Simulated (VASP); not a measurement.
# Si (P42_12) in VASP: further runs

Si is run at these levels: PBE; tasks: relaxation of cell and atoms, single point.

All numbers are computed with VASP 6.6.1; they aren't measurements. Logs are shortened: lines on timing, memory, paths and dates and some standing lists are left out, and cuts for length are marked.

### Step 1. The cell of the first run

It takes space group P42_12 (No. 90, tetragonal). The conventional cell has a = 6.272 Å, b = 6.272 Å, c = 4.321 Å, α = 90.00°, β = 90.00°, γ = 90.00°. Si (site symmetry 1) has 4 Si at 2.18 to 2.32 Å within 2.9 Å. Within 2.9 Å of Si (site symmetry 222) lie 4 Si at 2.18 Å.

The cell was generated, and may not be a known phase.

### Step 2. Relaxation of cell and atoms, PBE

INCAR reads:

```
SYSTEM = Si
ALGO     = Normal         ! electronic algorithm
EDIFF    = 1E-6           ! SCF threshold, eV
EDIFFG   = -0.04          ! ionic threshold
ENCUT    = 600            ! plane-wave cutoff, eV
GGA      = PE             ! functional
IBRION   = 2              ! ionic algorithm
ISIF     = 3              ! what is computed and relaxed
ISMEAR   = 0              ! smearing method
LASPH    = .True.         ! aspherical terms in the spheres
LCHARG   = .False.        ! write CHGCAR
LREAL    = .False.        ! projectors in reciprocal space
LWAVE    = .False.        ! write WAVECAR
NELM     = 80             ! most SCF steps
NSW      = 90             ! ionic steps
PREC     = Accurate       ! precision mode
SIGMA    = 0.1            ! smearing width, eV
```

KPOINTS reads:

```
k-points
0
Gamma
  4 4 4
  0 0 0
```

POSCAR reads:

```
Si
1.0
    6.2721933000      0.0000000000      0.0000000000
    0.0000000000      6.2721933000      0.0000000000
    0.0000000000      0.0000000000      4.3209753500
Si
10
Direct
    0.0522067900      0.7431133300      0.3319454500
    0.9477932100      0.2568866700      0.3319454500
    0.7568866700      0.5522067900      0.3319454500
    0.2431133300      0.4477932100      0.3319454500
    0.4477932100      0.2431133300      0.6680545500
    0.5522067900      0.7568866700      0.6680545500
    0.7431133300      0.0522067900      0.6680545500
    0.2568866700      0.9477932100      0.6680545500
    0.0000000000      0.0000000000      0.0000000000
    0.5000000000      0.5000000000      0.0000000000
```

Potentials or basis: VASP PAW PBE potentials, release 64 (Si).

Command:

```
$ cat potpaw_PBE.64/Si/POTCAR > POTCAR
$ mpirun -np 1 vasp_std > vasp.out
```

OUTCAR:

```text
SYSTEM = Si
   EDIFF = 1E-6
   EDIFFG = -0.04
   ENCUT = 600
   GGA = PE
   IBRION = 2
   ISIF = 3
   ISMEAR = 0
   LASPH = .True.
   LREAL = .False.
   NELM = 80
   NSW = 90
   PREC = Accurate

 ion  position               nearest neighbor table
   1  0.052  0.743  0.332-   9 2.18   4 2.21   3 2.21   8 2.32   7 3.10   2 3.12
   2  0.948  0.257  0.332-   9 2.18   4 2.21   3 2.21   7 2.32   8 3.10   1 3.12
   3  0.757  0.552  0.332-  10 2.18   2 2.21   1 2.21   6 2.32   5 3.10   4 3.12
   4  0.243  0.448  0.332-  10 2.18   2 2.21   1 2.21   5 2.32   6 3.10   3 3.12
   5  0.448  0.243  0.668-  10 2.18   8 2.21   7 2.21   4 2.32   3 3.10   6 3.12
   6  0.552  0.757  0.668-  10 2.18   8 2.21   7 2.21   3 2.32   4 3.10   5 3.12
   7  0.743  0.052  0.668-   9 2.18   6 2.21   5 2.21   2 2.32   1 3.10   8 3.12
   8  0.257  0.948  0.668-   9 2.18   6 2.21   5 2.21   1 2.32   2 3.10   7 3.12
   9  0.000  0.000  0.000-   1 2.18   2 2.18   7 2.18   8 2.18
  10  0.500  0.500  0.000-   3 2.18   4 2.18   5 2.18   6 2.18

  LATTYP: Found a simple tetragonal cell.
 ALAT       =     6.2721933000
 C/A-ratio  =     0.6889097869

  Lattice vectors:

 A1 = (   6.2721933000,   0.0000000000,   0.0000000000)
 A2 = (   0.0000000000,   6.2721933000,   0.0000000000)
 A3 = (   0.0000000000,   0.0000000000,   4.3209753500)

Analysis of symmetry for initial positions (statically):
=====================================================================
 Subroutine PRICEL returns:
 Original cell was already a primitive cell.

 Routine SETGRP: Setting up the symmetry group for a
 simple tetragonal supercell.

 Subroutine GETGRP returns: Found  8 space group operations
 (whereof  4 operations were pure point group operations)
 out of a pool of 16 trial point group operations.

The static configuration has the point symmetry D_2 .
 The point group associated with its full space group is D_4 .

Analysis of symmetry for dynamics (positions and initial velocities):
=====================================================================
 Subroutine PRICEL returns:
 Original cell was already a primitive cell.

 Routine SETGRP: Setting up the symmetry group for a
 simple tetragonal supercell.

 Subroutine GETGRP returns: Found  8 space group operations
 (whereof  4 operations were pure point group operations)
 out of a pool of 16 trial point group operations.

The dynamic configuration has the point symmetry D_2 .
 The point group associated with its full space group is D_4 .

 Subroutine INISYM returns: Found  8 space group operations
 (whereof  4 operations are pure point group operations),
 and found     1 'primitive' translations

----------------------------------------------------------------------------------------

                                     Primitive cell

  volume of cell :     169.9889

  direct lattice vectors                    reciprocal lattice vectors
     6.272193300  0.000000000  0.000000000     0.159433862  0.000000000  0.000000000
     0.000000000  6.272193300  0.000000000     0.000000000  0.159433862  0.000000000
     0.000000000  0.000000000  4.320975350     0.000000000  0.000000000  0.231429230

  length of vectors
     6.272193300  6.272193300  4.320975350     0.159433862  0.159433862  0.231429230

  position of ions in fractional coordinates (direct lattice)
     0.052206790  0.743113330  0.331945450
     0.947793210  0.256886670  0.331945450
     0.756886670  0.552206790  0.331945450
     0.243113330  0.447793210  0.331945450
     0.447793210  0.243113330  0.668054550
     0.552206790  0.756886670  0.668054550
     0.743113330  0.052206790  0.668054550
     0.256886670  0.947793210  0.668054550
     0.000000000  0.000000000  0.000000000
     0.500000000  0.500000000  0.000000000

  ion indices of the primitive-cell ions
   primitive index   ion index
                 1           1
                 2           2
                 3           3
                 4           4
                 5           5
                 6           6
                 7           7
                 8           8
                 9           9
                10          10

----------------------------------------------------------------------------------------

 KPOINTS: k-points

Automatic generation of k-mesh.
 Grid dimensions read from file:
 generate k-points for:    4    4    4

 Generating k-lattice:

  Cartesian coordinates                     Fractional coordinates (reciprocal lattice)
     0.039858465  0.000000000  0.000000000     0.250000000  0.000000000  0.000000000
     0.000000000  0.039858465  0.000000000     0.000000000  0.250000000  0.000000000
     0.000000000  0.000000000  0.057857308     0.000000000  0.000000000  0.250000000

  Length of vectors
     0.039858465  0.039858465  0.057857308

  Shift w.r.t. Gamma in fractional coordinates (k-lattice)
     0.000000000  0.000000000  0.000000000

 Subroutine IBZKPT returns following result:
 ===========================================

 Found     18 irreducible k-points:

 Following reciprocal coordinates:
            Coordinates               Weight
  0.000000  0.000000  0.000000      1.000000
  0.250000  0.000000  0.000000      4.000000
  0.500000  0.000000  0.000000      2.000000
  0.250000  0.250000  0.000000      4.000000
  0.500000  0.250000  0.000000      4.000000
  0.500000  0.500000  0.000000      1.000000
[... 10 lines left out ...]
  0.500000  0.250000  0.500000      4.000000
  0.500000  0.500000  0.500000      1.000000
   k-points           NKPTS =     18   k-points in BZ     NKDIM =     18   number of bands    NBANDS=     26
   number of dos      NEDOS =    301   number of ions     NIONS =     10
   total plane-waves  NPLWV =  90000
   dimension x,y,z NGX =    50 NGY =   50 NGZ =   36
   dimension x,y,z NGXF=   100 NGYF=  100 NGZF=   72
   ions per type =              10
   NGX,Y,Z   is equivalent  to a cutoff of  13.25, 13.25, 13.85 a.u.
   NGXF,Y,Z  is equivalent  to a cutoff of  26.51, 26.51, 27.70 a.u.
 SYSTEM =  Si
   PREC   = accura    normal or accurate (medium, high low for compatibility)
   ISTART =      0    job   : 0-new  1-cont  2-samecut
   ICHARG =      2    charge: 1-file 2-atom 10-const
   ISPIN  =      1    spin polarized calculation?
   LNONCOLLINEAR =      F non collinear calculations
   LSORBIT =      F    spin-orbit coupling
   LASPH  =      T    aspherical Exc in radial PAW
   ENCUT  =  600.0 eV  44.10 Ry    6.64 a.u.  12.53 12.53  8.63*2*pi/ulx,y,z
   NELM   =     80;   NELMIN=  2; NELMDL= -5     # of ELM steps
   EDIFF  = 0.1E-05   stopping-criterion for ELM
   LREAL  =      F    real-space projection
   EDIFFG = -.4E-01   stopping-criterion for IOM
   NSW    =     90    number of steps for IOM
   IBRION =      2    ionic relax: 0-MD 1-quasi-New 2-CG
   NFREE  =      1    steps in history (QN), initial steepest desc. (CG)
   ISIF   =      3    stress and relaxation
   ISYM   =      2    0-nonsym 1-usesym 2-fastsym
   POTIM  = 0.5000    time-step for ionic-motion
   TEBEG  =    0.0;   TEEND  =   0.0 temperature during run
   PSTRESS=    0.0 pullay stress
   NELECT =      40.0000    total number of electrons
   NUPDOWN=      -1.0000    fix difference up-down
   EMIN   =  10.00;   EMAX   =-10.00  energy-range for DOS
   EFERMI =   0.00;   METHOD = LEGACY
   ISMEAR =     0;   SIGMA  =   0.10  broadening in eV -4-tet -1-fermi 0-gaus
   EFERMI_NEDOS =   21; number of points for ismear=-14 and -15
   IALGO  =     38    algorithm
   IMIX   =      4    mixing-type and parameters
     AMIX     =   0.40;   BMIX     =  1.00
     AMIX_MAG =   1.60;   BMIX_MAG =  1.00
  volume/ion in A,a.u.               =      17.00       114.71
  Fermi-wavevector in a.u.,A,eV,Ry     =   1.010698  1.909942 13.898485  1.021510
  Thomas-Fermi vector in A             =   2.143703
   LORBIT       =      0    0 simple, 1 ext, 2 COOP (PROOUT), +10 PAW based schemes
   GGA     = PE    functional components
   LHFCALC =     F    Hartree Fock is set to
   AEXX    =    0.0000 exact exchange contribution
   IVDW    =     0    specifies the selected vdW correction
   LEPSILON=     F    determine dielectric tensor
   LRPA    =     F    only Hartree local field effects (RPA)
 conjugate gradient relaxation of ions
 non-spin polarized calculation
 Gauss-broadening in eV      SIGMA  =   0.10
  energy-cutoff  :      600.00
  volume of cell :      169.99
 maximum number of plane-waves:      5721
   NGX = 25   NGY = 25   NGZ = 17

--------------------------------------- Ionic step        1  -------------------------------------------

 number of electron      40.0000000 magnetization

 Free energy of the ion-electron system (eV)
  ---------------------------------------------------
  ext. energy  EPLUGINS =         0.00000000
  ---------------------------------------------------
  free energy    TOTEN  =       -46.24397704 eV

  energy without entropy =      -46.22433448  energy(sigma->0) =      -46.23415576

 E-fermi :   7.5882     XC(G=0): -10.0219

 val. band max:        7.5357380827   @ k =   0.0000   0.0000   0.5000
 cond. band min:       7.6269824406   @ k =   0.2500   0.0000   0.0000
 fundamental gap:      0.0912443578
 Fermi energy:         7.5882214988

 k-point     1 :       0.0000    0.0000    0.0000
  band No.  band energies     occupation
      1      -6.0105      2.00000
      2      -3.5529      2.00000
      3      -2.7231      2.00000
      4      -2.0891      2.00000
      5      -2.0891      2.00000
      6      -0.2972      2.00000
[... 554 lines left out ...]
--------------------------------------- Ionic step        2  -------------------------------------------

 number of electron      39.9999999 magnetization

 E-fermi :   3.9124     XC(G=0):  -8.4798

 val. band max:        3.7811769331   @ k =   0.0000   0.0000   0.2500
 cond. band min:       3.9392018155   @ k =   0.2500   0.2500   0.2500
 fundamental gap:      0.1580248824
 Fermi energy:         3.9123669003

 k-point     1 :       0.0000    0.0000    0.0000
  band No.  band energies     occupation
      1      -7.1380      2.00000
      2      -5.5550      2.00000
      3      -4.4881      2.00000
      4      -4.3762      2.00000
      5      -4.3762      2.00000
      6      -2.7165      2.00000
[... 592 lines left out ...]
  FREE ENERGIE OF THE ION-ELECTRON SYSTEM (eV)
  ---------------------------------------------------
  free  energy   TOTEN  =       -49.4281185677 eV

  energy  without entropy=      -49.4116378337  energy(sigma->0) =      -49.41987820

[... ionic steps 4 to 13 ...]

--------------------------------------- Ionic step       14  -------------------------------------------

 number of electron      39.9999998 magnetization

------------------------ aborting loop because EDIFF is reached ----------------------------------------
[... 83 lines left out ...]
--------------------------------------- Ionic step       16  -------------------------------------------

 number of electron      39.9999999 magnetization

 Free energy of the ion-electron system (eV)
  ---------------------------------------------------
  ext. energy  EPLUGINS =         0.00000000
  ---------------------------------------------------
  free energy    TOTEN  =       -50.17849760 eV

  energy without entropy =      -50.17329195  energy(sigma->0) =      -50.17589477

 E-fermi :   5.4018     XC(G=0):  -8.9625

 val. band max:        5.3537899614   @ k =   0.2500   0.0000   0.5000
 cond. band min:       5.5217442438   @ k =   0.2500   0.0000   0.0000
 fundamental gap:      0.1679542824
 Fermi energy:         5.4018494216

 k-point     1 :       0.0000    0.0000    0.0000
  band No.  band energies     occupation
      1      -6.9313      2.00000
      2      -4.7979      2.00000
      3      -4.0817      2.00000
      4      -3.2315      2.00000
      5      -3.2315      2.00000
      6      -2.0667      2.00000
[... 548 lines left out ...]
  FREE ENERGIE OF THE ION-ELECTRON SYSTEM (eV)
  ---------------------------------------------------
  free  energy   TOTEN  =       -50.1784976034 eV

  energy  without entropy=      -50.1732919458  energy(sigma->0) =      -50.17589477

 reached required accuracy - stopping structural energy minimisation
```

Wall time 8.6 min (1 thread of Intel Xeon 6975P-C (Granite Rapids), shared host); peak memory 0.31 GiB.

What came out:

```
Free energy                           : -50.1785 eV
Relaxed volume                        : 21.67 Å³/atom
Relaxed cell                          : a = 6.399 Å, b = 6.399 Å, c = 5.294 Å, α = 90.00°, β = 90.00°, γ = 90.00°
Space group after relaxing (to 0.1 Å) : P42_12 (No. 90)
Energy gained by relaxing             : 393.5 meV/atom
Ionic steps                           : 16
Pressure after relaxing               : 0.0 GPa
Largest force after relaxing          : 0.029 eV/Å
Band gap on the k mesh                : zero (bands 20 and 21 overlap by 0.42 eV)
```

Forces in eV/Å, atoms in the order of the input:
```
Si  -0.019 -0.003  0.022
Si   0.019  0.003  0.022
Si   0.003 -0.019  0.022
Si  -0.003  0.019  0.022
Si   0.019 -0.003 -0.022
Si  -0.019  0.003 -0.022
Si  -0.003 -0.019 -0.022
Si   0.003  0.019 -0.022
Si   0.000  0.000  0.000
Si   0.000  0.000  0.000
```

The path:
```
step  energy change (eV)  largest force (eV/Å)  pressure (GPa)  volume (Å³)
   1              0.0000                1.0826           27.90       169.99
   2             -1.8160                0.1929           -8.71       253.67
   3             -3.1841                0.2017           -0.09       213.36
   4             -3.1845                0.2063            0.24       212.43
   5             -3.4145                0.3242           -0.10       214.76
   6             -3.5384                0.9579           -0.37       218.68
   7             -3.5523                0.7809           -0.36       217.76
   8             -3.7173                0.5264           -0.46       218.19
   9             -3.8409                0.5628           -0.71       218.64
  10             -3.8641                0.3861           -0.60       218.56
  11             -3.8679                0.4112           -0.63       218.59
  12             -3.9215                0.1823            0.33       215.70
  13             -3.9244                0.1151            0.62       214.87
  14             -3.9329                0.0432           -0.27       217.54
  15             -3.9331                0.0451           -0.15       217.16
  16             -3.9345                0.0290            0.02       216.72
```

Final structure:
```
CELL_PARAMETERS angstrom
6.39852 0.00000 0.00000
0.00000 6.39852 0.00000
0.00000 0.00000 5.29356
ATOMIC_POSITIONS crystal
Si 0.04837 0.76087 0.33600
Si 0.95163 0.23913 0.33600
Si 0.73913 0.54837 0.33600
Si 0.26087 0.45163 0.33600
Si 0.45163 0.26087 0.66400
Si 0.54837 0.73913 0.66400
Si 0.76087 0.04837 0.66400
Si 0.23913 0.95163 0.66400
Si 0.00000 0.00000 0.00000
Si 0.50000 0.50000 0.00000
```

Caveat: the k points lie up to 0.30 Å⁻¹ apart in the final cell; the volume moved by over 15 % at a fixed basis, so the end points are rough; semilocal functionals underestimate gaps, and a narrow one can read as zero.

### Step 3. Single point, PBE

This run uses another cell than the first one, of 21.71 Å³/atom.

INCAR reads:

```
ALGO     = Normal         # electronic algorithm
EDIFF    = 1E-6           # SCF threshold, eV
ENCUT    = 520            # plane-wave cutoff, eV
GGA      = PE             # functional
ISIF     = 2              # what is computed and relaxed
ISMEAR   = 0              # smearing method
LASPH    = True           # aspherical terms in the spheres
LCHARG   = True           # write CHGCAR
LELF     = True           # ELF
LREAL    = False          # projectors in reciprocal space
LVHAR    = True         
LWAVE    = False          # write WAVECAR
NBANDS   = 31             # bands
NELM     = 100            # most SCF steps
PREC     = Accurate       # precision mode
SIGMA    = 0.1            # smearing width, eV
```

KPOINTS reads:

```
k-points
0
Gamma
  6 6 8
```

POSCAR reads:

```
Si
1.0
    6.4152519388      0.0000000000      0.0000000000
    0.0000000000      6.4152519388      0.0000000000
    0.0000000000      0.0000000000      5.2740784365
Si
10
Direct
    0.0458368199      0.7611412752      0.3374253529
    0.9541631801      0.2388587248      0.3374253529
    0.7388587248      0.5458368199      0.3374253529
    0.2611412752      0.4541631801      0.3374253529
    0.4541631801      0.2611412752      0.6625746471
    0.5458368199      0.7388587248      0.6625746471
    0.7611412752      0.0458368199      0.6625746471
    0.2388587248      0.9541631801      0.6625746471
    0.0000000000      0.0000000000      0.0000000000
    0.5000000000      0.5000000000      0.0000000000
```

Potentials or basis: VASP PAW PBE potentials, release 64 (Si).

Command:

```
$ cat potpaw_PBE.64/Si/POTCAR > POTCAR
$ mpirun -np 1 vasp_std > vasp.out
```

Wall time 2.2 min (1 thread of Intel Xeon 6975P-C (Granite Rapids), shared host); peak memory 0.42 GiB.

Results (log left out):

```yaml
Free_energy: -50.1826 eV
Pressure: -0.1 GPa
Largest_force: 0.005 eV/Å
Band_gap_on_the_k_mesh: zero (bands 20 and 21 overlap by 0.36 eV)
```

Forces in eV/Å, atoms in the order of the input:
```
Si   0.005 -0.002  0.000
Si  -0.005  0.002  0.000
Si   0.002  0.005  0.000
Si  -0.002 -0.005  0.000
Si  -0.005 -0.002  0.000
Si   0.005  0.002  0.000
Si  -0.002  0.005  0.000
Si   0.002 -0.005  0.000
Si   0.000  0.000  0.000
Si   0.000  0.000  0.000
```

Levels at points of the mesh, in eV from the Fermi level:
```csv
k point,band 18,band 19,band 20,band 21,band 22,band 23
"(0.00, 0.00, 0.00)",-0.56,-0.56,-0.49,0.35,0.98,0.98
"(0.50, 0.00, 0.00)",-1.84,-1.26,-1.26,0.27,0.27,0.75
"(0.50, 0.50, 0.00)",-2.67,-0.76,-0.76,1.14,1.14,1.70
"(0.00, 0.00, 0.50)",-0.52,-0.50,0.26,0.26,1.55,1.83
"(0.50, 0.00, 0.50)",-1.20,-0.04,-0.04,0.74,0.74,1.84
"(0.50, 0.50, 0.50)",-1.52,-0.94,-0.94,0.74,0.74,1.22
```

Caveat: semilocal functionals underestimate gaps, and a narrow one can read as zero.

The gap in the log of VASP goes by the Fermi energy; the results here count the filled bands.